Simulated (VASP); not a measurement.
Runs of VASP 6.6.1 on Ti3Al. The structure is that of space group Fm-3m (No. 225), or close to it. The cells are those of the table. 

| spin | fixed moment (μB) | cell | gap on the mesh (eV) | pressure (GPa) |
| --- | --- | --- | --- | --- |
| off | - | a = 4.694 Å, angles 60.0°, 4 atoms | none | (a) |
| off | - | a = 4.100 Å, angles 60.0°, 4 atoms | none | 55.1 |
| off | - | a = 4.605 Å, angles 60.0°, 4 atoms | none | -7.0 |
| off | - | a = 4.513 Å, angles 60.0°, 4 atoms | none | -0.7 |
| collinear | 0.3 | a = 4.513 Å, angles 60.0°, 4 atoms | - | -0.7 |

Alike in all rows: task single point; level PBEsol; potentials or basis VASP PAW PBE potentials, release 64 (Ti_sv, Al); k mesh 12 × 12 × 12; cutoff (eV) 520; smearing gaussian 0.15 eV.

Question: Fill in the values left out.

Answer: (a) -11.7.

Caveats: the PAW data sets were made with another functional, which shifts forces and pressure a little; the cell stands under tension (at least some runs); the cell stands under pressure (at least some runs); the total moment is fixed, so each spin has its own Fermi level and the state may be an excited one (at least some runs).

A gap of «none» marks levels without a gap at the run's occupations.

Run times: 5 timed runs behind this (PBEsol single point; inputs of 4 atoms) took 64 s to 7.9 min of wall time each (median 6.8 min), on one MPI rank of AMD EPYC 7R13 (Zen 3) or AMD EPYC 9R45 (Zen 5). Launch command: `mpirun -np 1 vasp_std > vasp.out`. The hosts were shared with other jobs, which can slow a run.
